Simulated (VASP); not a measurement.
Runs of VASP 6.6.1 on TaTe. The structure is that of space group Pm-3m (No. 221), or close to it. The cells are those of the table. 

| cell | gap on the mesh (eV) | pressure (GPa) |
| --- | --- | --- |
| a = 3.420 Å, 2 atoms | none | -5.1 |
| a = 3.397 Å, 2 atoms | none | (b) |
| a = 3.350 Å, 2 atoms | none | (a) |
| a = 3.443 Å, 2 atoms | none | -7.7 |
| a = 3.465 Å, 2 atoms | none | -10.0 |
| a = 3.374 Å, 2 atoms | none | 0.8 |

Alike in all rows: task single point; level HSE06; potentials or basis VASP PAW PBE potentials, release 64 (Ta_pv, Te); no spin polarisation; k mesh 4 × 4 × 4; cutoff (eV) 520; smearing fermi-dirac 0.05 eV.

Estimate the missing entries.

(a) 4.4; (b) -2.3.

Caveats: all runs use coarse meshes; the PAW data sets were made with another functional, which shifts forces and pressure a little; spin-orbit coupling is left out, which moves the levels of the heavy elements; an odd number of electrons without spin polarisation forces a metal; a magnetic or distorted state may lie lower.

A k mesh can miss the band edges, and the runs leave out spin-orbit coupling on Ta, Te.

A gap of «none» marks levels without a gap at the run's occupations.

Time and hardware: 6 timed runs behind this (HSE06 single point; inputs of 2 atoms) took 3.8 to 5.8 min of wall time each (median 4.5 min), on one MPI rank of AMD EPYC 9R45 (Zen 5). Launch command: `mpirun -np 1 vasp_std > vasp.out`. The hosts were shared with other jobs.
